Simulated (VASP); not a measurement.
**BiAuO3: single point with LDA**

The system is BiAuO3.

```
CELL_PARAMETERS angstrom
4.02408 0.00000 0.00000
0.00000 4.02408 0.00000
0.00000 0.00000 4.02408
ATOMIC_POSITIONS crystal
Au 0.00000 0.00000 0.00000
Bi 0.50000 0.50000 0.50000
O 0.50000 0.50000 0.00000
O 0.50000 0.00000 0.50000
O 0.00000 0.50000 0.50000
```

```yaml
Program: VASP 6.6.1
Task: single point
Functional: LDA
Potentials_or_basis: VASP PAW LDA potentials, release 64 (Au, Bi_d, O)
Cutoff: 600 eV
k_mesh: 4 × 4 × 4
Occupations: gaussian, width 0.05 eV
Spin: no spin polarisation
Dipole_correction: no
Further_INCAR_settings: ALGO = Normal; EDIFF = 1e-06; NBANDS = 30
```

| Item | Value |
| --- | --- |
| Pressure | 10.7 GPa |
| Band gap on the k mesh | zero (bands 22 and 23 overlap by 1.48 eV) |

Levels at points of the mesh, in eV from the Fermi level:
```tsv
k point	band 19	band 20	band 21	band 22	band 23	band 24	band 25	band 26
(0.00, 0.00, 0.00)	-1.70	-1.70	-1.45	-1.45	-1.45	-0.20	10.61	10.61
(0.50, 0.00, 0.00)	-1.28	-0.16	-0.08	-0.08	2.65	3.03	5.99	9.70
(0.50, 0.50, 0.00)	-1.04	-0.08	0.02	0.02	3.24	4.84	6.71	6.71
(0.50, 0.50, 0.50)	-1.12	-0.64	-0.64	-0.64	0.99	6.55	6.55	6.55
```

It took 16 s on 1 thread of Intel(R) Xeon(R) Processor (Emerald Rapids), on a shared host, peak memory 0.17 GiB.

Caveat: the k points lie up to 0.39 Å⁻¹ apart, too coarse for converged energies and pressures of a metal; spin-orbit coupling is left out, which moves the levels of the heavy elements.
